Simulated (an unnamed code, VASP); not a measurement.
Al2O3: VASP beside the unnamed code

```
Al O
1.0
     1.50084    0.86651    5.76671
    -1.50084    0.86651    5.76671
     0.00000   -1.73302    5.76671
Al O
2 3
Direct
  0.82372 0.79040 0.80706
  0.32340 0.29008 0.30674
  0.97183 0.97183 0.97183
  0.41788 0.41788 0.41788
  0.19349 0.19349 0.19349
```

Change from the starting cell: all Al atoms moved +0.050 Å, as atom 1 along Cartesian [1 0 0].

Alike in both runs: task single point; functional LDA; k mesh 9 × 9 × 9; occupations gaussian, width 0.05 eV; no spin polarisation.

|  | VASP | unnamed code |
| --- | --- | --- |
| version | VASP 6.6.1 | unnamed code |
| potentials or method | VASP PAW LDA potentials, release 64 (Al, O) | scalar-relativistic, plane waves, PAW |
| plane-wave cutoff (eV) | 520 | 420 |
| valence electrons in the cell | 24 | 24 |

The unnamed code gave:

```
gap on the k mesh at the Fermi level (eV)                     : 4.21
least direct gap on the mesh (eV)                             : 4.21
pressure (GPa)                                                : -3.5
traceless stress, the component that is largest in VASP (GPa) : 3.17
rms of the force components (eV/Å)                            : 0.495
```

Problem. What did VASP give for the same quantities?

Solution. gap on the k mesh at the Fermi level (eV): 4.22; least direct gap on the mesh (eV): 4.22; pressure (GPa): -2.6; traceless stress, the component that is largest in VASP (GPa): 3.36; rms of the force components (eV/Å): 0.515.

LDA's correlation is that of Perdew and Zunger in VASP and of Perdew and Wang (1992) in the unnamed code. Atom by atom the forces differ by 0.020 eV/Å (rms over components).
